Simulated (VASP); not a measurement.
# Ti (Im-3m) in VASP: relaxation of cell and atoms with r2SCAN

Aim: the relaxation of cell and atoms of Ti with r2SCAN.

Program: VASP 6.6.1. These are calculated values, not measurements. Logs are shortened: lines on timing, memory, paths and dates and some standing lists are left out, and cuts for length are marked.

## Step 1: The cell of the first run

It takes space group Im-3m (No. 229, cubic). Conventional cell: a = 3.280 Å, b = 3.280 Å, c = 3.280 Å, α = 90.00°, β = 90.00°, γ = 90.00°. Ti (site symmetry m-3m) has 14 Ti at 2.84 to 3.28 Å within 3.7 Å.

This isn't the form of Ti at room conditions, which is hcp.

## Step 2: Relaxation of cell and atoms, r2SCAN

POSCAR reads:

```
Ti
1.0
    1.6400000000      1.6400000000      1.6400000000
   -1.6400000000      1.6400000000      1.6400000000
   -1.6400000000     -1.6400000000      1.6400000000
Ti
1
Direct
    0.0000000000      0.0000000000      0.0000000000
```

INCAR.step1 reads:

```
ALGO = Normal
EDIFF = 1E-5
EDIFFG = -0.005
ENCUT = 550
GGA = PE
GGA_COMPAT = False
IBRION = 2
ISIF = 3
ISMEAR = -1
LASPH = True
LCHARG = False
LREAL = False
LWAVE = True
NELM = 120
NELMIN = 4
NSW = 100
PREC = Accurate
SIGMA = 0.1
```

INCAR.step2 reads:

```
ALGO = Normal
EDIFF = 1E-7
EDIFFG = -0.02
ENCUT = 550
GGA_COMPAT = False
IBRION = 2
ISIF = 3
ISMEAR = -1
ISTART = 1
LASPH = True
LCHARG = False
LMIXTAU = True
LREAL = False
LWAVE = False
METAGGA = R2SCAN
NELM = 120
NELMIN = 4
NSW = 50
PREC = Accurate
SIGMA = 0.1
```

KPOINTS reads:

```
k-points
0
Gamma
  9 9 9
```

Potentials or basis: VASP PAW PBE potentials, release 64 (Ti_sv).

Run with:

```sh
$ cat potpaw_PBE.64/Ti_sv/POTCAR > POTCAR
$ cp INCAR.step1 INCAR
$ mpirun -np 1 vasp_std > vasp.out
$ cp INCAR.step2 INCAR
$ mpirun -np 1 vasp_std > vasp.out
```

OUTCAR:

```text
EDIFF = 1E-7
   EDIFFG = -0.02
   ENCUT = 550
   IBRION = 2
   ISIF = 3
   ISMEAR = -1
   ISTART = 1
   LASPH = True
   LREAL = False
   METAGGA = R2SCAN
   NELM = 120
   NELMIN = 4
   NSW = 50
   PREC = Accurate

 ion  position               nearest neighbor table
   1  0.000  0.000  0.000-

  LATTYP: Found a body centered cubic cell.
 ALAT       =     3.2800000000

  Lattice vectors:

 A1 = (   1.6400000000,  -1.6400000000,  -1.6400000000)
 A2 = (   1.6400000000,   1.6400000000,   1.6400000000)
 A3 = (  -1.6400000000,  -1.6400000000,   1.6400000000)

Analysis of symmetry for initial positions (statically):
=====================================================================
 Subroutine PRICEL returns:
 Original cell was already a primitive cell.

 Routine SETGRP: Setting up the symmetry group for a
 body centered cubic supercell.

 Subroutine GETGRP returns: Found 48 space group operations
 (whereof 48 operations were pure point group operations)
 out of a pool of 48 trial point group operations.

The static configuration has the point symmetry O_h .

Analysis of symmetry for dynamics (positions and initial velocities):
=====================================================================
 Subroutine PRICEL returns:
 Original cell was already a primitive cell.

 Routine SETGRP: Setting up the symmetry group for a
 body centered cubic supercell.

 Subroutine GETGRP returns: Found 48 space group operations
 (whereof 48 operations were pure point group operations)
 out of a pool of 48 trial point group operations.

The dynamic configuration has the point symmetry O_h .

 Subroutine INISYM returns: Found 48 space group operations
 (whereof 48 operations are pure point group operations),
 and found     1 'primitive' translations

----------------------------------------------------------------------------------------

                                     Primitive cell

  volume of cell :      17.6438

  direct lattice vectors                    reciprocal lattice vectors
     1.640000000  1.640000000  1.640000000     0.304878049  0.000000000  0.304878049
    -1.640000000  1.640000000  1.640000000    -0.304878049  0.304878049  0.000000000
    -1.640000000 -1.640000000  1.640000000     0.000000000 -0.304878049  0.304878049

  length of vectors
     2.840563324  2.840563324  2.840563324     0.431162671  0.431162671  0.431162671

  position of ions in fractional coordinates (direct lattice)
     0.000000000  0.000000000  0.000000000

  ion indices of the primitive-cell ions
   primitive index   ion index
                 1           1

----------------------------------------------------------------------------------------

 KPOINTS: k-points

Automatic generation of k-mesh.
 Grid dimensions read from file:
 generate k-points for:    9    9    9

 Generating k-lattice:

  Cartesian coordinates                     Fractional coordinates (reciprocal lattice)
     0.033875339  0.000000000  0.033875339     0.111111111  0.000000000  0.000000000
    -0.033875339  0.033875339  0.000000000     0.000000000  0.111111111  0.000000000
     0.000000000 -0.033875339  0.033875339     0.000000000  0.000000000  0.111111111

  Length of vectors
     0.047906963  0.047906963  0.047906963

  Shift w.r.t. Gamma in fractional coordinates (k-lattice)
     0.000000000  0.000000000  0.000000000

 Subroutine IBZKPT returns following result:
 ===========================================

 Found     35 irreducible k-points:

 Following reciprocal coordinates:
            Coordinates               Weight
  0.000000  0.000000  0.000000      1.000000
  0.111111  0.000000  0.000000     12.000000
  0.222222  0.000000  0.000000     12.000000
  0.333333  0.000000  0.000000     12.000000
  0.444444  0.000000  0.000000     12.000000
  0.222222  0.111111  0.000000     24.000000
[... 16 lines left out ...]
  0.111111 -0.444444  0.111111     24.000000
  0.222222 -0.444444  0.111111     24.000000
 [... further k-points ...]
   k-points           NKPTS =     35   k-points in BZ     NKDIM =     35   number of bands    NBANDS=     10
   number of dos      NEDOS =    301   number of ions     NIONS =      1
   total plane-waves  NPLWV =  13824
   dimension x,y,z NGX =    24 NGY =   24 NGZ =   24
   dimension x,y,z NGXF=    48 NGYF=   48 NGZF=   48
   ions per type =               1
   NGX,Y,Z   is equivalent  to a cutoff of  14.05, 14.05, 14.05 a.u.
   NGXF,Y,Z  is equivalent  to a cutoff of  28.09, 28.09, 28.09 a.u.
 SYSTEM =  unknown system
   PREC   = accura    normal or accurate (medium, high low for compatibility)
   ISTART =      1    job   : 0-new  1-cont  2-samecut
   ICHARG =      0    charge: 1-file 2-atom 10-const
   ISPIN  =      1    spin polarized calculation?
   LNONCOLLINEAR =      F non collinear calculations
   LSORBIT =      F    spin-orbit coupling
   LASPH  =      T    aspherical Exc in radial PAW
   ENCUT  =  550.0 eV  40.42 Ry    6.36 a.u.   5.43  5.43  5.43*2*pi/ulx,y,z
   NELM   =    120;   NELMIN=  4; NELMDL=  0     # of ELM steps
   EDIFF  = 0.1E-06   stopping-criterion for ELM
   LREAL  =      F    real-space projection
   EDIFFG = -.2E-01   stopping-criterion for IOM
   NSW    =     50    number of steps for IOM
   IBRION =      2    ionic relax: 0-MD 1-quasi-New 2-CG
   NFREE  =      1    steps in history (QN), initial steepest desc. (CG)
   ISIF   =      3    stress and relaxation
   ISYM   =      2    0-nonsym 1-usesym 2-fastsym
   POTIM  = 0.5000    time-step for ionic-motion
   TEBEG  =    0.0;   TEEND  =   0.0 temperature during run
   PSTRESS=    0.0 pullay stress
   NELECT =      12.0000    total number of electrons
   NUPDOWN=      -1.0000    fix difference up-down
   EMIN   =  10.00;   EMAX   =-10.00  energy-range for DOS
   EFERMI =   0.00;   METHOD = LEGACY
   ISMEAR =    -1;   SIGMA  =   0.10  broadening in eV -4-tet -1-fermi 0-gaus
   EFERMI_NEDOS =   21; number of points for ismear=-14 and -15
   IALGO  =     38    algorithm
   IMIX   =      4    mixing-type and parameters
     AMIX     =   0.40;   BMIX     =  1.00
     AMIX_MAG =   1.60;   BMIX_MAG =  1.00
  volume/ion in A,a.u.               =      17.64       119.07
  Fermi-wavevector in a.u.,A,eV,Ry     =   1.439698  2.720635 28.201208  2.072730
  Thomas-Fermi vector in A             =   2.558525
   LORBIT       =      0    0 simple, 1 ext, 2 COOP (PROOUT), +10 PAW based schemes
   METAGGA = R2SCAN    functional components
   LHFCALC =     F    Hartree Fock is set to
   AEXX    =    0.0000 exact exchange contribution
   IVDW    =     0    specifies the selected vdW correction
   LEPSILON=     F    determine dielectric tensor
   LRPA    =     F    only Hartree local field effects (RPA)
 conjugate gradient relaxation of ions
 non-spin polarized calculation
  energy-cutoff  :      550.00
  volume of cell :       17.64
 maximum number of plane-waves:       531
 NGX is ok and might be reduce to    24

--------------------------------------- Ionic step        1  -------------------------------------------

 number of electron      12.0000000 magnetization

 Free energy of the ion-electron system (eV)
  ---------------------------------------------------
  ext. energy  EPLUGINS =         0.00000000
  ---------------------------------------------------
  free energy    TOTEN  =       -12.84585861 eV

  energy without entropy =      -12.76615272  energy(sigma->0) =      -12.80600567

------------------------ aborting loop because EDIFF is reached ----------------------------------------

  FORCE on cell =-STRESS in cart. coord.  units (eV):
  Direction    XX          YY          ZZ          XY          YZ          ZX
  --------------------------------------------------------------------------------------
  -------------------------------------------------------------------------------------
  Total       -0.1978302     -0.1978302     -0.1978302     -0.0000000      0.0000000     -0.0000000
  in kB      -17.9643536    -17.9643536    -17.9643536     -0.0000000      0.0000000     -0.0000000
  external PRESSURE =     -17.9643536 kB  Pullay stress =       0.0000000 kB
[... 55 lines left out ...]
  energy  without entropy=      -12.7692694789  energy(sigma->0) =      -12.80795563

--------------------------------------- Ionic step        3  -------------------------------------------

 number of electron      11.9999998 magnetization

 Free energy of the ion-electron system (eV)
  ---------------------------------------------------
  ext. energy  EPLUGINS =         0.00000000
  ---------------------------------------------------
  free energy    TOTEN  =       -12.84749466 eV

  energy without entropy =      -12.76911416  energy(sigma->0) =      -12.80830441

 E-fermi :   8.1440     XC(G=0): -12.4042

 val. band max:        8.1278639954   @ k =   0.3333   0.0000   0.0000
 cond. band min:       8.1571041269   @ k =   0.3333   0.2222   0.1111
 fundamental gap:      0.0292401314
 Fermi energy:         8.1439948548

 k-point     1 :       0.0000    0.0000    0.0000
  band No.  band energies     occupation
      1     -50.7737      2.00000
      2     -25.5762      2.00000
      3     -25.5762      2.00000
      4     -25.5762      2.00000
      5       1.7884      2.00000
      6       9.2751      0.00002
      7       9.2751      0.00002
      8       9.2751      0.00002
      9      11.0608      0.00000
     10      11.0608      0.00000
[... 287 lines left out ...]
 k-point    24 :       0.2222   -0.4444    0.1111
  band No.  band energies     occupation
      1     -50.6360      2.00000
      2     -26.1278      2.00000
      3     -25.8367      2.00000
      4     -25.7090      2.00000
      5       6.6654      2.00000
      6       7.4751      1.99751
      7       7.6970      1.97736
      8      11.2537      0.00000
      9      11.4292      0.00000
     10      14.1411      0.00000

 [... further k-points ...]

------------------------ aborting loop because EDIFF is reached ----------------------------------------

  FORCE on cell =-STRESS in cart. coord.  units (eV):
  Direction    XX          YY          ZZ          XY          YZ          ZX
  --------------------------------------------------------------------------------------
  -------------------------------------------------------------------------------------
  Total       -0.0017272     -0.0017272     -0.0017272     -0.0000000     -0.0000000     -0.0000000
  in kB       -0.1594739     -0.1594739     -0.1594739     -0.0000000     -0.0000000     -0.0000000
  external PRESSURE =      -0.1594739 kB  Pullay stress =       0.0000000 kB
[... 16 lines left out ...]
  FREE ENERGIE OF THE ION-ELECTRON SYSTEM (eV)
  ---------------------------------------------------
  free  energy   TOTEN  =       -12.8474946601 eV

  energy  without entropy=      -12.7691141554  energy(sigma->0) =      -12.80830441

 reached required accuracy - stopping structural energy minimisation
```

It took 2.3 min on 1 thread of Intel Xeon (Emerald Rapids), shared host; peak memory 0.15 GiB.

Results:

```
Free energy                           : -12.8475 eV
Relaxed volume                        : 17.35 Å³/atom
Relaxed cell                          : a = 2.825 Å, b = 2.825 Å, c = 2.825 Å, α = 70.53°, β = 109.47°, γ = 70.53°
Space group after relaxing (to 0.1 Å) : Im-3m (No. 229)
Energy gained by relaxing             : 1.6 meV/atom
Ionic steps                           : 3
Pressure after relaxing               : 0.0 GPa
Band gap on the k mesh                : zero (bands 6 and 7 overlap by 1.84 eV)
```

The path:
| step | energy change (eV) | largest force (eV/Å) | pressure (GPa) | volume (Å³) |
| --- | --- | --- | --- | --- |
| 1 | 0.0000 | 0.0000 | -1.80 | 17.64 |
| 2 | -0.0008 | 0.0000 | 1.33 | 17.14 |
| 3 | -0.0016 | 0.0000 | -0.02 | 17.35 |

Final structure:
```
Ti
1.0
     1.63093    1.63093    1.63093
    -1.63093    1.63093    1.63093
    -1.63093   -1.63093    1.63093
Ti
1
Cartesian
  0.0000 0.0000 0.0000
```

Levels at points of the mesh, in eV from the Fermi level:
| k point | band 2 | band 3 | band 4 | band 5 | band 6 | band 7 | band 8 | band 9 | band 10 |
| --- | --- | --- | --- | --- | --- | --- | --- | --- | --- |
| (0.00, 0.00, 0.00) | -33.72 | -33.72 | -33.72 | -6.36 | 1.13 | 1.13 | 1.13 | 2.92 | 2.92 |

Caveat: the PAW data sets were made with another functional, which shifts forces and pressure a little.

The gap in the log of VASP goes by the Fermi energy; the results here count the filled bands.